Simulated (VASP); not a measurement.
# HfTe2 in VASP: notebook, part 2 of 2

VASP 6.6.1.

### Step 3. Single point, PBE+D3(BJ)

This run uses another cell than the first one.

INCAR reads:

```
  PREC = Accurate
  ENCUT = 400
  EDIFF = 1E-6
  ISMEAR = 0
  SIGMA = 0.1
  LREAL = F
  LASPH = T
  NELM = 120
  ALGO = Normal
  ISIF = 2
  LWAVE = F
  LCHARG = F
  LDIPOL = T
  IDIPOL = 3
  DIPOL = 0.5 0.5 0.500
  GGA = PE
  IVDW = 12
  NBANDS = 18
  GGA_COMPAT = F
  NELMDL = -8
```

KPOINTS reads:

```
Automatic mesh
0
Gamma
  12 12 1
```

POSCAR reads:

```
HfTe2
1.0
    3.9050000000      0.0000000000      0.0000000000
   -1.9525000000      3.3818292018      0.0000000000
    0.0000000000      0.0000000000     32.0000000000
Hf Te
1 2
Direct
    0.0000000000      0.0000000000      0.5000000000
    0.3333333333      0.6666666667      0.5522031250
    0.6666666667      0.3333333333      0.4477968750
```

Potentials or basis: VASP PAW PBE potentials, release 64 (Hf_pv, Te).

On the command line:

```console
cat potpaw_PBE.64/Hf_pv/POTCAR potpaw_PBE.64/Te/POTCAR > POTCAR
mpirun -np 1 vasp_std > vasp.out
```

Run time: 3.4 min. Hardware: 1 thread of Intel Xeon (Emerald Rapids), shared host; peak memory 0.48 GiB.

The run converged. Its results:

```
Free energy                : -19.4237 eV
Largest force              : 1.202 eV/Å
Band gap on the k mesh     : zero (bands 11 and 12 overlap by 0.35 eV)
Dispersion energy per atom : -0.312 eV
```

Forces on the atoms (eV/Å):
```
Hf   0.000  0.000  0.000
Te   0.000  0.000  1.202
Te   0.000  0.000 -1.202
```

Levels at points of the mesh, in eV from the Fermi level:
| k point | band 7 | band 8 | band 9 | band 10 | band 11 | band 12 | band 13 | band 14 | band 15 | band 16 |
| --- | --- | --- | --- | --- | --- | --- | --- | --- | --- | --- |
| (0.00, 0.00, 0.00) | -2.41 | -2.41 | -1.36 | 0.37 | 0.37 | 0.83 | 0.83 | 1.13 | 3.97 | 4.25 |
| (0.50, 0.00, 0.00) | -3.86 | -2.71 | -2.45 | -1.85 | -1.18 | 0.02 | 2.45 | 2.47 | 3.85 | 4.47 |

Caveat: spin-orbit coupling is left out, which moves the levels of the heavy elements.

### Step 4. Single point, PBE+D3(BJ)

This run uses another cell than the first one.

INCAR reads:

```
SYSTEM = HfTe2
  PREC = Accurate
  ENCUT = 400
  EDIFF = 1E-6
  ISMEAR = 0
  SIGMA = 0.1
  LREAL = .FALSE.
  LASPH = .TRUE.
  NELM = 120
  ALGO = Normal
  ISIF = 2
  LWAVE = .FALSE.
  LCHARG = .FALSE.
  LDIPOL = .TRUE.
  IDIPOL = 3
  DIPOL = 0.5 0.5 0.500
  GGA = PE
  IVDW = 12
  NBANDS = 18
  GGA_COMPAT = .FALSE.
  NELMDL = -8
```

KPOINTS reads:

```
Automatic mesh
0
G
  12 12 1
  0 0 0
```

POSCAR reads:

```
HfTe2
1.0
    3.8010000000      0.0000000000      0.0000000000
   -1.9005000000      3.2917625598      0.0000000000
    0.0000000000      0.0000000000     32.0000000000
Hf Te
1 2
Direct
    0.0000000000      0.0000000000      0.5000000000
    0.3333333333      0.6666666667      0.5580312500
    0.6666666667      0.3333333333      0.4419687500
```

On the command line:

```console
cat potpaw_PBE.64/Hf_pv/POTCAR potpaw_PBE.64/Te/POTCAR > POTCAR
mpirun -np 1 vasp_std > vasp.out
```

It took 2.9 min on 1 thread of Intel Xeon 8481C, shared host; peak memory 0.46 GiB.

It converged, with:

```
Free energy                : -19.5283 eV
Largest force              : 0.200 eV/Å
Band gap on the k mesh     : zero (bands 11 and 12 overlap by 0.99 eV)
Dispersion energy per atom : -0.317 eV
```

Forces on the atoms (eV/Å):
```
Hf   0.000  0.000  0.000
Te   0.000  0.000 -0.200
Te   0.000  0.000  0.200
```

Levels at points of the mesh, in eV from the Fermi level:
| k point | band 9 | band 10 | band 11 | band 12 | band 13 | band 14 |
| --- | --- | --- | --- | --- | --- | --- |
| (0.00, 0.00, 0.00) | -1.56 | 0.81 | 0.85 | 0.85 | 1.22 | 1.22 |
| (0.50, 0.00, 0.00) | -1.93 | -1.88 | -0.67 | -0.13 | 3.04 | 3.28 |

Caveat: spin-orbit coupling is left out, which moves the levels of the heavy elements.

### Step 5. Single point, PBE+D3(BJ)

This run uses another cell than the first one.

INCAR reads:

```
SYSTEM = HfTe2
PREC     = Accurate       ! precision mode
ENCUT    = 400            ! plane-wave cutoff, eV
EDIFF    = 1E-6           ! SCF threshold, eV
ISMEAR   = 0              ! smearing method
SIGMA    = 0.1            ! smearing width, eV
LREAL    = .FALSE.        ! projectors in reciprocal space
LASPH    = .TRUE.         ! aspherical terms in the spheres
NELM     = 120            ! most SCF steps
ALGO     = Normal         ! electronic algorithm
ISIF     = 2              ! what is computed and relaxed
LWAVE    = .FALSE.        ! write WAVECAR
LCHARG   = .TRUE.         ! write CHGCAR
LDIPOL   = .TRUE.       
IDIPOL   = 3            
DIPOL    = 0.5 0.5 0.500
GGA      = PE             ! functional
IVDW     = 12             ! dispersion correction
LELF     = .TRUE.         ! ELF
LVHAR    = .TRUE.       
LVACPOTAV= .TRUE.       
NBANDS   = 18             ! bands
GGA_COMPAT= .FALSE.      
NELMDL   = -8
```

KPOINTS reads:

```
regular mesh
0
G
  12 12 1
  0 0 0
```

POSCAR reads:

```
HfTe2
1.0
    3.5920000000      0.0000000000      0.0000000000
   -1.7960000000      3.1107632504      0.0000000000
    0.0000000000      0.0000000000     32.0000000000
Hf Te
1 2
Direct
    0.0000000000      0.0000000000      0.5000000000
    0.3333333333      0.6666666667      0.5619218750
    0.6666666667      0.3333333333      0.4380781250
```

Potentials or basis: VASP PAW PBE potentials, release 64 (Hf_pv, Te).

On the command line:

```console
cat potpaw_PBE.64/Hf_pv/POTCAR potpaw_PBE.64/Te/POTCAR > POTCAR
mpirun -np 1 vasp_std > vasp.out
```

OUTCAR:

```text
SYSTEM = HfTe2
   PREC = Accurate
   ENCUT = 400
   EDIFF = 1E-6
   ISMEAR = 0
   LREAL = .FALSE.
   LASPH = .TRUE.
   NELM = 120
   ISIF = 2
   GGA = PE
   IVDW = 12
   NELMDL = -8
 IVDW          = 12

 ion  position               nearest neighbor table
   1  0.000  0.000  0.500-   2 2.87   3 2.87   3 2.87   2 2.87   3 2.87   2 2.87
   2  0.333  0.667  0.562-   1 2.87   1 2.87   1 2.87
   3  0.667  0.333  0.438-   1 2.87   1 2.87   1 2.87

  LATTYP: Found a hexagonal cell.
 ALAT       =     3.5920000000
 C/A-ratio  =     8.9086859688

[... 593 lines left out ...]
  FORCE on cell =-STRESS in cart. coord.  units (eV):
  Direction    XX          YY          ZZ          XY          YZ          ZX
  --------------------------------------------------------------------------------------
  -------------------------------------------------------------------------------------
  Total       3.07638     3.07638    -1.66029     0.00000    -0.00000     0.00000
  in kB      13.78470    13.78470    -7.43945     0.00000    -0.00000     0.00000
  external pressure =        6.71 kB  Pullay stress =        0.00 kB

 VOLUME and BASIS-vectors are now :
 -----------------------------------------------------------------------------
  energy-cutoff  :      400.00
  volume of cell :      357.56
      direct lattice vectors                 reciprocal lattice vectors
     3.592000000  0.000000000  0.000000000     0.278396437  0.160732258  0.000000000
    -1.796000000  3.110763250  0.000000000     0.000000000  0.321464515  0.000000000
     0.000000000  0.000000000 32.000000000     0.000000000  0.000000000  0.031250000

 POSITION                                       TOTAL-FORCE (eV/Angst)
 -----------------------------------------------------------------------------------
      0.00000      0.00000     16.00000         0.000000      0.000000      0.000000
     -0.00000      2.07384     17.98150        -0.000000      0.000000     -0.413639
      1.79600      1.03692     14.01850         0.000000     -0.000000      0.413639
 -----------------------------------------------------------------------------------
    total drift:                               -0.000000      0.000000      0.000000

  FREE ENERGIE OF THE ION-ELECTRON SYSTEM (eV)
  ---------------------------------------------------
  free  energy   TOTEN  =       -19.2079244318 eV

  energy  without entropy=      -19.1984762242  energy(sigma->0) =      -19.20320033

 vacuum level on the upper side and lower side of the slab         2.498         2.498
```

It took 1.8 min on 1 thread of Intel Xeon 8481C, shared host; peak memory 0.37 GiB.

Results:

| Property | Result |
| --- | --- |
| Free energy | -19.2079 eV |
| Largest force | 0.414 eV/Å |
| Band gap on the k mesh | zero (bands 11 and 12 overlap by 1.80 eV) |
| Dispersion energy per atom | -0.345 eV |

Forces in eV/Å, atoms in the order of the input:
```
Hf   0.000  0.000  0.000
Te   0.000  0.000 -0.414
Te   0.000  0.000  0.414
```

Levels at points of the mesh, in eV from the Fermi level:
| k point | band 8 | band 9 | band 10 | band 11 | band 12 | band 13 | band 14 | band 15 |
| --- | --- | --- | --- | --- | --- | --- | --- | --- |
| (0.00, 0.00, 0.00) | -1.03 | -1.03 | 0.03 | 1.39 | 1.39 | 1.45 | 1.45 | 3.70 |
| (0.50, 0.00, 0.00) | -3.17 | -2.15 | -1.73 | -0.67 | -0.41 | 2.75 | 3.74 | 3.84 |

Caveat: spin-orbit coupling is left out, which moves the levels of the heavy elements.

### Step 6. Summary

```csv
cell,gap on the mesh (eV),largest force (eV/Å)
"a = 4.113, b = 4.113, c = 32.000 Å, angles 90.0, 90.0, 120.0°, 3 atoms, atomic positions A",none,2.00
"a = 3.905, b = 3.905, c = 32.000 Å, angles 90.0, 90.0, 120.0°, 3 atoms, atomic positions B",none,1.20
"a = 3.801, b = 3.801, c = 32.000 Å, angles 90.0, 90.0, 120.0°, 3 atoms, atomic positions C",none,0.20
"a = 3.592, b = 3.592, c = 32.000 Å, angles 90.0, 90.0, 120.0°, 3 atoms, atomic positions A",none,0.41
```

Alike in all rows: task single point; level PBE+D3(BJ); potentials or basis VASP PAW PBE potentials, release 64 (Hf_pv, Te); no spin polarisation; k mesh 12 × 12 × 1; cutoff (eV) 400; smearing gaussian 0.1 eV.

Caveats: spin-orbit coupling is left out, which moves the levels of the heavy elements.

Absolute energies hang on the potentials; compare differences alone.
